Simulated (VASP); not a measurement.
Write the native input for VASP 6.6.1 that does the following.

| Item | Value |
| --- | --- |
| Task | single point |
| Functional | PBE |
| Potentials or basis | VASP PAW PBE potentials, release 64 (Mg) |
| Cutoff | 600 eV |
| k mesh | 15 × 15 × 15 |
| Occupations | gaussian, width 0.1 eV |
| Spin | no spin polarisation |
| Dipole correction | no |
| Further INCAR settings | ALGO = Normal; EDIFF = 1e-06; NBANDS = 7 |

The structure of Mg lies in POSCAR:

```
Mg
1.0
   -0.0448851200      2.2654642192      2.2654642192
    2.2654642192     -0.0448851200      2.2654642192
    2.2654642192      2.2654642192     -0.0448851200
Mg
1
Direct
    0.0000000000      0.0000000000      0.0000000000
```

This cell differs from its parent crystal: strained.

These files were run (other wordings do the same):

INCAR

```
SYSTEM = Mg
ALGO     = Normal         ! electronic algorithm
EDIFF    = 1E-6           ! SCF threshold, eV
ENCUT    = 600            ! plane-wave cutoff, eV
GGA      = PE             ! functional
GGA_COMPAT= .FALSE.      
ISIF     = 2              ! what is computed and relaxed
ISMEAR   = 0              ! smearing method
LASPH    = .TRUE.         ! aspherical terms in the spheres
LCHARG   = .FALSE.        ! write CHGCAR
LREAL    = .FALSE.        ! projectors in reciprocal space
LWAVE    = .FALSE.        ! write WAVECAR
NBANDS   = 7              ! bands
NELM     = 120            ! most SCF steps
PREC     = Accurate       ! precision mode
SIGMA    = 0.1            ! smearing width, eV
```

KPOINTS

```
k-points
0
G
  15 15 15
  0 0 0
```

Potentials or basis: VASP PAW PBE potentials, release 64 (Mg).

Launch:

```sh
$ cat potpaw_PBE.64/Mg/POTCAR > POTCAR
$ mpirun -np 1 vasp_std > vasp.out
```

Results of the run:

| Quantity | Value |
| --- | --- |
| Pressure | -1.2 GPa |
| Band gap on the k mesh | zero (bands 1 and 2 overlap by 2.40 eV) |

Caveat: the cell differs from its parent crystal (strained).

Run time: 74 s on 1 thread of Intel(R) Xeon(R) Platinum 8259CL CPU @ 2.50GHz (Skylake/Cascade Lake) (shared host), peak memory 0.21 GiB.
